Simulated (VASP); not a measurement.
# MgZn7O8 (pbe) (Cm) in VASP: single point with PBE

Aim: the single point of MgZn7O8 (pbe) with PBE.

Everything below comes from runs of VASP 6.6.1. Logs are shortened: lines on timing, memory, paths and dates and some standing lists are left out, and cuts for length are marked.

### Step 1. The cell of the first run

It takes space group Cm (No. 8, monoclinic). The conventional cell has a = 10.561 Å, b = 6.562 Å, c = 7.757 Å, α = 90.00°, β = 132.90°, γ = 90.00°. Mg (site symmetry m) has 4 O at 1.98 to 1.99 Å within 2.6 Å. Within 2.6 Å of Zn (site symmetry 1) lie 4 O at 1.99 to 2.01 Å. Within 2.6 Å of Zn (site symmetry m) lie 4 O at 2.00 to 2.01 Å. Within 2.6 Å of Zn (site symmetry 1) lie 4 O at 2.00 to 2.01 Å. Within 2.6 Å of Zn (site symmetry m) lie 4 O at 2.00 to 2.01 Å. Zn (site symmetry m) has 4 O at 2.00 to 2.01 Å within 2.6 Å. O (site symmetry m) has 1 Mg at 1.99 Å and 3 Zn at 2.00 Å within 2.6 Å. O (site symmetry m) has 4 Zn at 2.00 to 2.01 Å within 2.7 Å.

### Step 2. Single point, PBE

Contents of INCAR:

```
PREC = Accurate
ENCUT = 520
EDIFF = 1E-6
ISMEAR = 0
SIGMA = 0.02
LREAL = Auto
LASPH = T
NELM = 100
ALGO = Normal
ISIF = 2
LWAVE = F
LCHARG = T
GGA = PE
LELF = T
LVHAR = T
NBANDS = 81
```

Contents of KPOINTS:

```
regular mesh
0
Gamma
  6 6 6
```

Contents of POSCAR:

```
MgZn7O8
1.0
    3.2810752281      0.0001091775      5.2805017132
    3.2810752281     -0.0001091775     -5.2805017132
   -3.2810752281      5.6828069957      0.0001185096
Mg Zn O
1 7 8
Direct
    0.1665478503      0.1669114437      0.3334592940
    0.1683146762      0.1688395074      0.8341783101
    0.6667309646      0.6647626611      0.3314936257
    0.6653388027      0.6658636339      0.8341783101
    0.0863453889      0.5839524062      0.1666168947
    0.5826644885      0.0802715058      0.1666168947
    0.0843030875      0.5835940997      0.6678971872
    0.5837487522      0.0817645754      0.6655133276
    0.3552190628      0.9782150440      0.3334341067
    0.8581187281      0.4748489622      0.3329676903
    0.3572788001      0.9768387083      0.8334595744
    0.8566208661      0.4761807743      0.8334595744
    0.2737682164      0.3917600965      0.1678504038
    0.2728494434      0.3918975137      0.6647469572
    0.7760903073      0.8940821874      0.1678504038
    0.7740605648      0.8922168804      0.6662774451
```

Potentials or basis: VASP PAW PBE potentials, release 64 (Mg, Zn, O).

The run is started by

```console
> cat potpaw_PBE.64/Mg/POTCAR potpaw_PBE.64/Zn/POTCAR potpaw_PBE.64/O/POTCAR > POTCAR
> mpirun -np 1 vasp_std > vasp.out
```

OUTCAR:

```text
PREC = Accurate
   ENCUT = 520
   EDIFF = 1E-6
   ISMEAR = 0
   LREAL = Auto
   LASPH = T
   NELM = 100
   ISIF = 2
   GGA = PE

 ion  position               nearest neighbor table
   1  0.167  0.167  0.333-  14 1.98  13 1.98  15 1.98   9 1.99   5 3.24   6 3.24   7 3.25   8 3.26
                             5 3.26   6 3.26   2 3.28   4 3.28   3 3.28   3 3.28   2 3.28   4 3.28
   2  0.168  0.169  0.834-  14 1.99  13 2.00  16 2.00  11 2.01   1 3.28   1 3.28
   3  0.667  0.665  0.331-  13 2.00  15 2.00  16 2.01  10 2.01   1 3.28   1 3.28
   4  0.665  0.666  0.834-  14 1.99  15 2.00  16 2.00  12 2.01   1 3.28   1 3.28
   5  0.086  0.584  0.167-   9 2.00  12 2.00  13 2.00  10 2.01   1 3.24   1 3.26
   6  0.583  0.080  0.167-   9 2.00  11 2.00  15 2.00  10 2.01   1 3.24   1 3.26
   7  0.084  0.584  0.668-  11 2.00  12 2.00  10 2.00  14 2.01   1 3.25
   8  0.584  0.082  0.666-   9 2.00  12 2.00  11 2.00  16 2.01   1 3.26
   9  0.355  0.978  0.333-   1 1.99   6 2.00   5 2.00   8 2.00
  10  0.858  0.475  0.333-   7 2.00   6 2.01   5 2.01   3 2.01
  11  0.357  0.977  0.833-   7 2.00   6 2.00   8 2.00   2 2.01
  12  0.857  0.476  0.833-   7 2.00   5 2.00   8 2.00   4 2.01
  13  0.274  0.392  0.168-   1 1.98   2 2.00   3 2.00   5 2.00
  14  0.273  0.392  0.665-   1 1.98   2 1.99   4 1.99   7 2.01
  15  0.776  0.894  0.168-   1 1.98   4 2.00   3 2.00   6 2.00
  16  0.774  0.892  0.666-   2 2.00   4 2.00   3 2.01   8 2.01

  LATTYP: Found a base centered monoclinic cell.
 ALAT       =    10.5610034287
 B/A-ratio  =     0.6213567206
 C/A-ratio  =     0.7345217745
 COS(beta)  =    -0.6806845904

  Lattice vectors:

 A1 = (  -3.2810752281,   0.0001091775,   5.2805017132)
 A2 = (   3.2810752281,   0.0001091775,   5.2805017132)
 A3 = (   0.0000000000,   5.6826978182,  -5.2803832036)

Analysis of symmetry for initial positions (statically):
=====================================================================
 Subroutine PRICEL returns:
 Original cell was already a primitive cell.

 Routine SETGRP: Setting up the symmetry group for a
 base centered monoclinic supercell.

 Subroutine GETGRP returns: Found  2 space group operations
 (whereof  2 operations were pure point group operations)
 out of a pool of  4 trial point group operations.

The static configuration has the point symmetry C_1h.

Analysis of symmetry for dynamics (positions and initial velocities):
=====================================================================
 Subroutine PRICEL returns:
 Original cell was already a primitive cell.

 Routine SETGRP: Setting up the symmetry group for a
 base centered monoclinic supercell.

 Subroutine GETGRP returns: Found  2 space group operations
 (whereof  2 operations were pure point group operations)
 out of a pool of  4 trial point group operations.

The dynamic configuration has the point symmetry C_1h.

 Subroutine INISYM returns: Found  2 space group operations
 (whereof  2 operations are pure point group operations),
 and found     1 'primitive' translations

----------------------------------------------------------------------------------------

                                     Primitive cell

  volume of cell :     196.9175

  direct lattice vectors                    reciprocal lattice vectors
     3.281075228  0.000109177  5.280501713     0.152389069  0.087982713  0.094686153
     3.281075228 -0.000109177 -5.280501713     0.152389069  0.087986663 -0.094689791
    -3.281075228  5.682806996  0.000118510     0.000000000  0.175969376 -0.000003638

  length of vectors
     6.216844297  6.216844297  6.561992839     0.199822056  0.199825518  0.175969376

  position of ions in fractional coordinates (direct lattice)
     0.166547850  0.166911444  0.333459294
     0.168314676  0.168839507  0.834178310
     0.666730965  0.664762661  0.331493626
     0.665338803  0.665863634  0.834178310
     0.086345389  0.583952406  0.166616895
     0.582664489  0.080271506  0.166616895
[... 8 lines left out ...]
     0.776090307  0.894082187  0.167850404
     0.774060565  0.892216880  0.666277445

  ion indices of the primitive-cell ions
   primitive index   ion index
                 1           1
                 2           2
                 3           3
                 4           4
                 5           5
                 6           6
[... 8 lines left out ...]
                15          15
                16          16

----------------------------------------------------------------------------------------

 KPOINTS: regular mesh

Automatic generation of k-mesh.
 Grid dimensions read from file:
 generate k-points for:    6    6    6

 Generating k-lattice:

  Cartesian coordinates                     Fractional coordinates (reciprocal lattice)
     0.025398178  0.014663786  0.015781026     0.166666667  0.000000000  0.000000000
     0.025398178  0.014664444 -0.015781632    -0.000000000  0.166666667  0.000000000
     0.000000000  0.029328229 -0.000000606    -0.000000000  0.000000000  0.166666667

  Length of vectors
     0.033303676  0.033304253  0.029328229

  Shift w.r.t. Gamma in fractional coordinates (k-lattice)
     0.000000000  0.000000000  0.000000000

 Subroutine IBZKPT returns following result:
 ===========================================

 Found     68 irreducible k-points:

 Following reciprocal coordinates:
            Coordinates               Weight
  0.000000  0.000000  0.000000      1.000000
  0.166667  0.000000 -0.000000      4.000000
  0.333333  0.000000 -0.000000      4.000000
  0.500000  0.000000 -0.000000      2.000000
  0.000000  0.166667 -0.000000      4.000000
  0.166667  0.166667 -0.000000      4.000000
[... 16 lines left out ...]
  0.333333  0.000000  0.166667      4.000000
  0.500000 -0.000000  0.166667      4.000000
 [... further k-points ...]
   k-points           NKPTS =     68   k-points in BZ     NKDIM =     68   number of bands    NBANDS=     81
   number of dos      NEDOS =    301   number of ions     NIONS =     16
   total plane-waves  NPLWV = 115200
   dimension x,y,z NGX =    48 NGY =   48 NGZ =   50
   dimension x,y,z NGXF=    96 NGYF=   96 NGZF=  100
   ions per type =               1   7   8
   NGX,Y,Z   is equivalent  to a cutoff of  12.84, 12.84, 12.67 a.u.
   NGXF,Y,Z  is equivalent  to a cutoff of  25.67, 25.67, 25.33 a.u.
 SYSTEM =  unknown system
   PREC   = accura    normal or accurate (medium, high low for compatibility)
   ISTART =      0    job   : 0-new  1-cont  2-samecut
   ICHARG =      2    charge: 1-file 2-atom 10-const
   ISPIN  =      1    spin polarized calculation?
   LNONCOLLINEAR =      F non collinear calculations
   LSORBIT =      F    spin-orbit coupling
   LASPH  =      T    aspherical Exc in radial PAW
   ENCUT  =  520.0 eV  38.22 Ry    6.18 a.u.  11.56 11.56 12.20*2*pi/ulx,y,z
   NELM   =    100;   NELMIN=  2; NELMDL= -5     # of ELM steps
   EDIFF  = 0.1E-05   stopping-criterion for ELM
   LREAL  =      T    real-space projection
   EDIFFG = 0.1E-04   stopping-criterion for IOM
   NSW    =      0    number of steps for IOM
   IBRION =     -1    ionic relax: 0-MD 1-quasi-New 2-CG
   NFREE  =      0    steps in history (QN), initial steepest desc. (CG)
   ISIF   =      2    stress and relaxation
   ISYM   =      2    0-nonsym 1-usesym 2-fastsym
   POTIM  = 0.5000    time-step for ionic-motion
   TEBEG  =    0.0;   TEEND  =   0.0 temperature during run
   PSTRESS=    0.0 pullay stress
   NELECT =     134.0000    total number of electrons
   NUPDOWN=      -1.0000    fix difference up-down
   EMIN   =  10.00;   EMAX   =-10.00  energy-range for DOS
   EFERMI =   0.00;   METHOD = LEGACY
   ISMEAR =     0;   SIGMA  =   0.02  broadening in eV -4-tet -1-fermi 0-gaus
   EFERMI_NEDOS =   21; number of points for ismear=-14 and -15
   IALGO  =     38    algorithm
   IMIX   =      4    mixing-type and parameters
     AMIX     =   0.40;   BMIX     =  1.00
     AMIX_MAG =   1.60;   BMIX_MAG =  1.00
  volume/ion in A,a.u.               =      12.31        83.05
  Fermi-wavevector in a.u.,A,eV,Ry     =   1.439953  2.721117 28.211202  2.073465
  Thomas-Fermi vector in A             =   2.558751
   LORBIT       =      0    0 simple, 1 ext, 2 COOP (PROOUT), +10 PAW based schemes
   GGA     = PE    functional components
   LHFCALC =     F    Hartree Fock is set to
   AEXX    =    0.0000 exact exchange contribution
   IVDW    =     0    specifies the selected vdW correction
   LEPSILON=     F    determine dielectric tensor
   LRPA    =     F    only Hartree local field effects (RPA)
 non-spin polarized calculation
 Gauss-broadening in eV      SIGMA  =   0.02
  energy-cutoff  :      520.00
  volume of cell :      196.92
 maximum number of plane-waves:      5344
 NGX is ok and might be reduce to    48
   NGX = 23   NGY = 23   NGZ = 25

 number of electron     134.0000069 magnetization

 Free energy of the ion-electron system (eV)
  ---------------------------------------------------
  ext. energy  EPLUGINS =         0.00000000
  ---------------------------------------------------
  free energy    TOTEN  =       -74.33709400 eV

  energy without entropy =      -74.33709400  energy(sigma->0) =      -74.33709400

 E-fermi :   1.0450     XC(G=0): -10.5848

 val. band max:        0.9230409273   @ k =   0.0000   0.0000   0.0000
 cond. band min:       1.9340743612   @ k =   0.0000   0.0000   0.0000
 fundamental gap:      1.0110334339
 Fermi energy:         1.0449751306

 k-point     1 :       0.0000    0.0000    0.0000
  band No.  band energies     occupation
      1     -16.7108      2.00000
      2     -16.0840      2.00000
      3     -16.0517      2.00000
      4     -16.0218      2.00000
      5     -15.9581      2.00000
      6     -15.9333      2.00000
[... 71 lines left out ...]
     78       9.2262      0.00000
     79       9.2460      0.00000

 k-point     2 :       0.1667    0.0000   -0.0000
  band No.  band energies     occupation
      1     -16.6649      2.00000
      2     -16.0838      2.00000
      3     -16.0569      2.00000
      4     -16.0451      2.00000
      5     -15.9851      2.00000
      6     -15.9316      2.00000
[... 1796 lines left out ...]
 k-point    24 :       0.5000   -0.0000    0.1667
  band No.  band energies     occupation
      1     -16.4125      2.00000
      2     -16.2692      2.00000
      3     -16.1571      2.00000
      4     -16.0337      2.00000
      5     -15.9843      2.00000
      6     -15.9420      2.00000
[... 71 lines left out ...]
     78       9.4956      0.00000
     79       9.6108      0.00000

 [... further k-points ...]

 [bands above 79 left out]

------------------------ aborting loop because EDIFF is reached ----------------------------------------

  FORCE on cell =-STRESS in cart. coord.  units (eV):
  Direction    XX          YY          ZZ          XY          YZ          ZX
  --------------------------------------------------------------------------------------
  -------------------------------------------------------------------------------------
  Total        0.8800572      0.8631946      0.8306626      0.0000000      0.0010751     -0.0000000
  in kB        7.1603988      7.0231994      6.7585102      0.0000000      0.0087470     -0.0000000
  external PRESSURE =       6.9807028 kB  Pullay stress =       0.0000000 kB

 VOLUME and BASIS-vectors are now :
 -----------------------------------------------------------------------------
  energy-cutoff  :      520.00
  volume of cell :      196.92
      direct lattice vectors                 reciprocal lattice vectors
     3.281075228  0.000109177  5.280501713     0.152389069  0.087982713  0.094686153
     3.281075228 -0.000109177 -5.280501713     0.152389069  0.087986663 -0.094689791
    -3.281075228  5.682806996  0.000118510     0.000000000  0.175969376 -0.000003638

 POSITION                                       TOTAL-FORCE (eV/Angst)
 -----------------------------------------------------------------------------------
      0.00000      1.89498     -0.00188         0.000000      0.000435      0.000999
     -1.63077      4.74047     -0.00267        -0.004046     -0.000893      0.003597
      3.28108      1.88381      0.01043         0.000000      0.005373      0.003899
      1.63077      4.74047     -0.00267         0.004046     -0.000893      0.003597
      1.65261      0.94680     -2.62759        -0.002805     -0.000074     -0.001304
      1.62846      0.94691      2.65291         0.002805     -0.000074     -0.001304
[... 8 lines left out ...]
      4.92923      0.95385     -0.62304         0.057946      0.034049      0.019908
      3.28108      3.78631     -0.62385        -0.000000     -0.000308      0.002762
 -----------------------------------------------------------------------------------
    total drift:                               -0.000071     -0.000574     -0.002261

  FREE ENERGIE OF THE ION-ELECTRON SYSTEM (eV)
  ---------------------------------------------------
  free  energy   TOTEN  =       -74.3370940011 eV

  energy  without entropy=      -74.3370940011  energy(sigma->0) =      -74.33709400
```

It took 15 min on 1 thread of Intel Xeon 6975P-C (Granite Rapids), shared host; peak memory 0.77 GiB.

Results:

- Free energy: -74.3371 eV
- Pressure: 0.7 GPa
- Largest force: 0.071 eV/Å
- Band gap on the k mesh: 1.01 eV, direct

Forces in eV/Å, atoms in the order of the input:
```
Mg   0.000  0.000  0.001
Zn  -0.004 -0.001  0.004
Zn   0.000  0.005  0.004
Zn   0.004 -0.001  0.004
Zn  -0.003  0.000 -0.001
Zn   0.003  0.000 -0.001
Zn   0.000 -0.004  0.002
Zn   0.000 -0.001 -0.002
O    0.000  0.001 -0.067
O    0.000 -0.001 -0.002
O    0.002  0.000 -0.002
O   -0.002  0.000 -0.002
O   -0.058  0.034  0.020
O    0.000 -0.068  0.022
O    0.058  0.034  0.020
O    0.000  0.000  0.003
```

Levels at points of the mesh, in eV from the valence-band top:
| k point | band 63 | band 64 | band 65 | band 66 | band 67 | band 68 | band 69 | band 70 | band 71 | band 72 |
| --- | --- | --- | --- | --- | --- | --- | --- | --- | --- | --- |
| (0.00, 0.00, 0.00) | -0.73 | -0.68 | -0.07 | 0.00 | 0.00 | 1.01 | 5.30 | 5.71 | 5.72 | 5.81 |
| (0.50, 0.00, 0.00) | -0.93 | -0.67 | -0.55 | -0.50 | -0.43 | 3.69 | 3.87 | 5.95 | 6.03 | 6.21 |
| (0.00, 0.50, 0.00) | -0.91 | -0.64 | -0.60 | -0.46 | -0.39 | 3.73 | 3.84 | 5.94 | 6.01 | 6.17 |
| (0.50, 0.50, 0.00) | -0.73 | -0.45 | -0.43 | -0.26 | -0.26 | 3.49 | 3.68 | 5.70 | 5.75 | 5.81 |
| (0.00, 0.00, 0.50) | -1.05 | -0.52 | -0.46 | -0.38 | -0.27 | 3.31 | 3.49 | 6.44 | 6.46 | 6.51 |
| (0.50, 0.50, 0.50) | -1.07 | -1.05 | -0.79 | -0.77 | -0.72 | 4.77 | 4.81 | 4.86 | 5.05 | 5.87 |
